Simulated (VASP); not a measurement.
Crystal: Y.

```
Y
1.0
     0.00000    2.54500    2.54500
     2.54500    0.00000    2.54500
     2.54500    2.54500    0.00000
Y
1
Direct
  0.00000 0.00000 0.00000
```

This isn't the form of Y at room conditions, which is hcp.

| Item | Value |
| --- | --- |
| Program | VASP 6.6.1 |
| Task | relaxation of cell and atoms |
| Functional | LDA |
| Potentials or basis | VASP PAW LDA potentials, release 64 (Y_sv) |
| Cutoff | 500 eV |
| k mesh | 8 × 8 × 8 |
| Occupations | methfessel-paxton, width 0.05 eV |
| Spin | no spin polarisation |

At the start: pressure -4.4 GPa; volume 32.97 Å³/atom.

Task: How do energy, volume and symmetry change on relaxing?

Result: Over 3 steps the energy falls by 53.7 meV/atom and the volume is 29.36 Å³/atom (-10.9 %); space group Fm-3m (No. 225, to 0.1 Å) before and after.

The path:
```tsv
step	energy change (eV)	largest force (eV/Å)	pressure (GPa)	volume (Å³)
1	0.0000	0.0000	-4.45	32.97
2	-0.0520	0.0000	0.93	28.79
3	-0.0537	0.0000	0.03	29.36
```

Final structure:
```
CELL_PARAMETERS angstrom
0.00000 2.44856 2.44856
2.44856 0.00000 2.44856
2.44856 2.44856 0.00000
ATOMIC_POSITIONS crystal
Y 0.00000 0.00000 0.00000
```

The LDA cell relaxation behind this took 69 s of wall time on one MPI rank of Intel Xeon 8259CL. Launch command: `mpirun -np 1 vasp_std > vasp.out`. The host was shared with other jobs, which can slow a run.
